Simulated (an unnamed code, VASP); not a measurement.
**Two plane-wave programs on NaAu**

INCAR

```
SYSTEM = NaAu
  PREC = Accurate
  ENCUT = 600
  EDIFF = 1E-6
  ISMEAR = 0
  SIGMA = 0.1
  LREAL = .FALSE.
  LASPH = .TRUE.
  NELM = 60
  ALGO = Normal
  ISIF = 3
  LWAVE = .FALSE.
  LCHARG = .FALSE.
  GGA = PE
  IBRION = 2
  NSW = 90
  EDIFFG = -0.04
```

File KPOINTS:

```
Automatic mesh
0
G
  6 6 4
  0 0 0
```

File POSCAR:

```
NaAu
1.0
    5.4326183077      0.0000000000      0.0000000000
   -2.7163091538      4.7047854635      0.0000000000
    0.0000000000      0.0000000000      4.3831352255
Na Au
3 3
Direct
    0.5000000000      0.0000000000      0.0000000000
    0.5000000000      0.5000000000      0.0000000000
    0.0000000000      0.5000000000      0.0000000000
    0.0000000000      0.0000000000      0.0000000000
    0.3333333333      0.6666666667      0.5000000000
    0.6666666667      0.3333333333      0.5000000000
```

Input for the unnamed code:

```yaml
crystal:
  lattice:
    - [5.4326183077, 0.0, 0.0]
    - [-2.7163091538, 4.7047854635, 0.0]
    - [0.0, 0.0, 4.3831352255]
  atoms:
    - { symbol: Na, position: [0.5, 0.0, 0.0] }
    - { symbol: Na, position: [0.5, 0.5, 0.0] }
    - { symbol: Na, position: [0.0, 0.5, 0.0] }
    - { symbol: Au, position: [0.0, 0.0, 0.0] }
    - { symbol: Au, position: [0.3333333333, 0.6666666667, 0.5] }
    - { symbol: Au, position: [0.6666666667, 0.3333333333, 0.5] }
basis:
  ecutwfc: 420
kpoints:
  mp_grid: { grid: [6, 6, 4] }
hamiltonian:
  xc: pbe
scf:
  occupations: { method: gaussian, width: 0.1 }
  lower_state_search: "off"
output:
  forces: true
  stress: true
  eigenvalues: true
relax:
  adjacent_minimum: "off"
  f_tol: 0.04
  max_steps: 70
  cell: { stress_tol: 0.4 }
```

Alike in both runs: task relaxation of cell and atoms; functional PBE; k mesh 6 × 6 × 4; occupations gaussian, width 0.1 eV; no spin polarisation.

|  | VASP | unnamed code |
| --- | --- | --- |
| version | VASP 6.6.1 | unnamed code |
| potentials or method | VASP PAW PBE potentials, release 64 (Na_pv, Au), cutoff 600 eV | scalar-relativistic, plane waves, PAW |
| valence electrons in the cell | 54 | 84 |

The unnamed code gave:

| Item | Value |
| --- | --- |
| gap on the k mesh at the Fermi level, each at its own relaxed structure (eV) | 0.44 |
| relaxed volume (Å³/atom) | 29.71 |
| relaxed cell length with the largest relative difference (Å) | 4.330 |

Problem. Which values does VASP return?

Solution. gap on the k mesh at the Fermi level, each at its own relaxed structure (eV): 0.43; relaxed volume (Å³/atom): 29.58; relaxed cell length with the largest relative difference (Å): 4.305.

VASP's potentials hold 54 valence electrons a cell and the unnamed code's 84, so a difference there can come from the potentials and not from the codes.

Spin-orbit coupling is off throughout. Noted on VASP's run: the volume moved by over 15 %.

Run times:

|  | unnamed code | VASP |
| --- | --- | --- |
| wall time | 105 s | not given |
| run on | 1 thread | 1 core |
| processor | Intel Xeon Platinum 8259CL (Skylake/Cascade Lake) | virtual AMD Turin |
| launch command | `dft run input.yaml --threads 1 --pin off --max-ram 2560MiB --backend cpu --events-out ev --progress --plain --runs-dir out` | `mpirun -np 1 vasp_std > vasp.out` |

Each run was timed once on a host shared with other jobs, which can slow it. The unnamed code's time covers its whole relaxation, of 11 steps. The unnamed code was a development build. These times show the scale of the cost.
